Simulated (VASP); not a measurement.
Input of a VASP 6.6.1 run:

File POSCAR:

```
AlN
1.0
    3.1044682593      0.0000000000      0.0000000000
   -1.5522341297      2.6885483778      0.0000000000
    0.0000000000      0.0000000000     28.0000000000
Al N
1 1
Direct
    0.3333333333      0.6666666667      0.4999988647
    0.6666666667      0.3333333333      0.5000011353
```

INCAR.step1

```
SYSTEM = AlN
PREC = Accurate
ENCUT = 580
ISMEAR = 0
SIGMA = 0.1
LREAL = .FALSE.
LASPH = .TRUE.
NELM = 120
LDIPOL = .TRUE.
IDIPOL = 3
DIPOL = 0.5 0.5 0.500
NBANDS = 11
GGA = PE
ALGO = Normal
EDIFF = 1E-5
LWAVE = .TRUE.
LCHARG = .FALSE.
GGA_COMPAT = .FALSE.
NELMDL = -8
```

Contents of INCAR.step2:

```
SYSTEM = AlN
PREC = Accurate
ENCUT = 580
EDIFF = 1E-6
ISMEAR = 0
SIGMA = 0.1
LREAL = .FALSE.
LASPH = .TRUE.
NELM = 120
ALGO = Normal
ISIF = 2
LWAVE = .FALSE.
LCHARG = .FALSE.
LDIPOL = .TRUE.
IDIPOL = 3
DIPOL = 0.5 0.5 0.500
METAGGA = R2SCAN
LMIXTAU = .TRUE.
NBANDS = 11
ISTART = 1
GGA_COMPAT = .FALSE.
```

The input KPOINTS:

```
Automatic mesh
0
G
  9 9 1
  0 0 0
```

Potentials or basis: VASP PAW PBE potentials, release 64 (Al, N).

Command:

```sh
$ cat potpaw_PBE.64/Al/POTCAR potpaw_PBE.64/N/POTCAR > POTCAR
$ cp INCAR.step1 INCAR
$ mpirun -np 1 vasp_std > vasp.out
$ cp INCAR.step2 INCAR
$ mpirun -np 1 vasp_std > vasp.out
```

Question: Predict the band gap on the k mesh.

Answer: 3.47 eV, indirect (least direct gap 4.17 eV).

The r2SCAN single point behind this (2 atoms in its input) needed 2.7 min on one MPI rank of AMD EPYC 9R14 (Zen 4). The host was shared with other jobs, which can slow a run.
